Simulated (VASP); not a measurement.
Here is a VASP 6.6.1 calculation.

INCAR

```
  PREC = Accurate
  ENCUT = 520
  EDIFF = 1E-8
  ISMEAR = -1
  SIGMA = 0.08
  LREAL = F
  LASPH = T
  NELM = 80
  ALGO = Normal
  ISIF = 2
  LWAVE = F
  LCHARG = F
  GGA = PE
  LEFG = T
  NBANDS = 10
```

File KPOINTS:

```
regular mesh
0
Gamma
  18 18 18
```

The input POSCAR:

```
I
1.0
   -1.5955958068      1.5955958068      4.2071683937
    1.5955958068     -1.5955958068      4.2071683937
    1.5955958068      1.5955958068     -4.2071683937
I
1
Direct
    0.0000000000      0.0000000000      0.0000000000
```

Potentials or basis: VASP PAW PBE potentials, release 64 (I).

Launch:

```sh
$ cat potpaw_PBE.64/I/POTCAR > POTCAR
$ mpirun -np 1 vasp_std > vasp.out
```

Problem. Predict the band gap on the k mesh.

Solution. Zero (an odd number of electrons rules out a gap without spin polarisation).

Problem. Predict the pressure.

Solution. 1.1 GPa.

Electric field gradients, principal values (V/Å²):
| atom | least | middle | greatest (by size) |
| --- | --- | --- | --- |
| 1 I | 390.081 | 390.081 | -780.163 |

Caveat: without QUAD_EFG the Cq values of the log hold for a quadrupole moment of 1 mb, not for the nuclei; spin-orbit coupling is left out, which moves the levels of the heavy elements; an odd number of electrons without spin polarisation forces a metal; a magnetic or distorted state may lie lower.

Cost: the VASP run behind this took 88 s (wall time) on one MPI rank of Intel Xeon 6975P-C (Granite Rapids). The host was shared with other jobs.
